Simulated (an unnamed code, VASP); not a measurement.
# SnTe: VASP beside the unnamed code

```
Sn Te
1.0
     0.00000    3.17956    3.17956
     3.17956    0.00000    3.17956
     3.17956    3.17956    0.00000
Sn Te
1 1
Direct
  0.00574 0.99426 0.99426
  0.49466 0.50534 0.50534
```

Change from the starting cell: mode 1 frozen in at -0.037 Å, equal normal strain along x, y and z -0.0083.

Alike in both runs: task single point; functional PBE; k mesh 10 × 10 × 10; occupations gaussian, width 0.03 eV; no spin polarisation.

```csv
,VASP,unnamed code
version,VASP 6.6.1,unnamed code
potentials or method,"VASP PAW PBE potentials, release 64 (Sn_d, Te)","scalar-relativistic, plane waves, PAW"
plane-wave cutoff (eV),520,420
valence electrons in the cell,20,30
```

|  | VASP | unnamed code | unnamed code less VASP |
| --- | --- | --- | --- |
| gap on the k mesh at the Fermi level (eV) | 0.18 | 0.17 | -0.003 |
| least direct gap on the mesh (eV) | 0.18 | 0.17 | -0.003 |
| pressure (GPa) | 1.0 | 1.1 | +0.06 |
| traceless stress, the component that is largest in VASP (GPa) | 0.09 | 0.08 | -0.001 |

VASP's potentials hold 20 valence electrons a cell and the unnamed code's 30, so a difference there can come from the potentials and not from the codes.

Neither program's run includes spin-orbit coupling.

Run times:

|  | VASP | unnamed code |
| --- | --- | --- |
| wall time | not given | 13 s |
| run on | 1 core | 1 thread |
| processor | AMD EPYC 9R45 (Zen 5) | Arm Neoverse V1 |
| launch command | `mpirun -np 1 vasp_std > vasp.out` | `dft run input.yaml --threads 1 --pin off --max-ram 2048MiB --backend cpu --events-out ev --progress --plain --runs-dir out` |

Each run was timed once on a shared host, so it is rough. A run may also have computed things that aren't shown. The unnamed code was a development build. These times show the scale of the cost.
